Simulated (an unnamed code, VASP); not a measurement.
**In5Bi7Te5Se7: VASP beside the unnamed code**

```
CELL_PARAMETERS angstrom
-6.33682 -6.34281 -0.01748
-0.00042 6.35957 6.35947
-6.26765 6.25617 -6.25759
ATOMIC_POSITIONS crystal
Se 0.49931 0.49925 0.47612
Se 0.98998 0.47351 0.48420
Se 0.33690 0.66931 0.17315
Se 0.17155 0.83538 0.86495
Se 0.98884 0.01381 0.48481
Se 0.33862 0.16563 0.17201
Se 0.83310 0.16642 0.16929
In 0.31841 0.16034 0.65886
In 0.48873 0.49372 0.01938
In 0.84303 0.67107 0.65102
In 0.31798 0.65652 0.65883
In 0.16823 0.83352 0.33127
Te 0.16957 0.33402 0.83695
Te 0.67332 0.32831 0.83912
Te 0.83484 0.66648 0.16803
Te 0.67359 0.84314 0.83884
Te 0.50407 0.00124 0.50157
Bi 0.49477 0.99700 0.00967
Bi 0.00858 0.00282 0.00145
Bi 0.83948 0.16868 0.66184
Bi 0.66286 0.32820 0.33450
Bi 0.16290 0.33128 0.33908
Bi 0.00855 0.50363 0.00193
Bi 0.66239 0.83159 0.33525
```

Alike in both runs: functional PBE; k mesh 3 × 3 × 2; occupations gaussian, width 0.1 eV; no spin polarisation.

The unnamed code relaxed the structure, and its values are those at the end. VASP's run is a single point on that final structure, the one shown.

```csv
,VASP,unnamed code
version,VASP 6.6.1,unnamed code
potentials or method,"VASP PAW PBE potentials, release 64 (Se, In_d, Te, Bi_d)","scalar-relativistic, plane waves, PAW"
plane-wave cutoff (eV),520,420
valence electrons in the cell,242,362
```

```csv
,VASP,unnamed code,unnamed code less VASP
gap on the k mesh at the Fermi level (eV),none,none,-
pressure (GPa),0.0,0.0,+0.02
rms of the force components (eV/Å),0.008,0.006,-0.0014
```

A gap of «none» marks a metal or a gap that the smearing closes. VASP's potentials hold 242 valence electrons a cell and the unnamed code's 362, so a difference there can come from the potentials and not from the codes.

Neither program's run includes spin-orbit coupling.

Cost of the runs:

- unnamed code: 5.3 min of wall time on 4 threads of an Intel Xeon 6975P-C (Granite Rapids), started by `dft run input.yaml --threads 4 --pin off --max-ram 9216MiB --backend cpu --events-out ev --progress --plain --runs-dir out`.

Each run was timed once on a shared host, so it is rough. The unnamed code's time covers its whole relaxation, of 9 steps. The unnamed code was a development build. These times show the scale of the cost.
